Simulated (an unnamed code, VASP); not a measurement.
# One calculation of SiN2F6, two programs

```xyz
9
Lattice="0.0000 3.8026 3.8026 3.8026 0.0000 3.8026 3.8026 3.8026 0.0000" Properties=species:S:1:pos:R:3 pbc="T T T"
Si    0.0749   -0.5687    0.0000
N     5.1018    6.3297    6.2174
N     1.2993    2.5271    1.3877
F     3.9354    3.4051    5.7393
F     4.5029    2.1441    3.8026
F     1.6456    3.4390    3.8026
F     3.9354    3.4051    1.8659
F     3.4795    5.5163    3.8026
F     6.5956    4.3728    3.8026
```

Alike in both runs: functional PBE; k mesh 3 × 3 × 3; no spin polarisation.

The unnamed code relaxed the structure, and its values are those at the end. VASP's run is a single point on that final structure, the one shown.

|  | VASP | unnamed code |
| --- | --- | --- |
| version | VASP 6.6.1 | unnamed code |
| potentials or method | VASP PAW PBE potentials, release 64 (Si, N, F) | plane waves, PAW |
| plane-wave cutoff (eV) | 520 | 420 |
| occupations | gaussian, width 0.01 eV | fixed |
| valence electrons in the cell | 56 | 56 |

|  | VASP | unnamed code | unnamed code less VASP |
| --- | --- | --- | --- |
| gap on the k mesh at the Fermi level (eV) | 1.38 | 1.39 | +0.017 |
| rms of the force components (eV/Å) | 0.096 | 0.002 | -0.0943 |

The unnamed code's warnings: metallic iterate.

The k mesh is coarse, so the values compare programs but aren't converged.
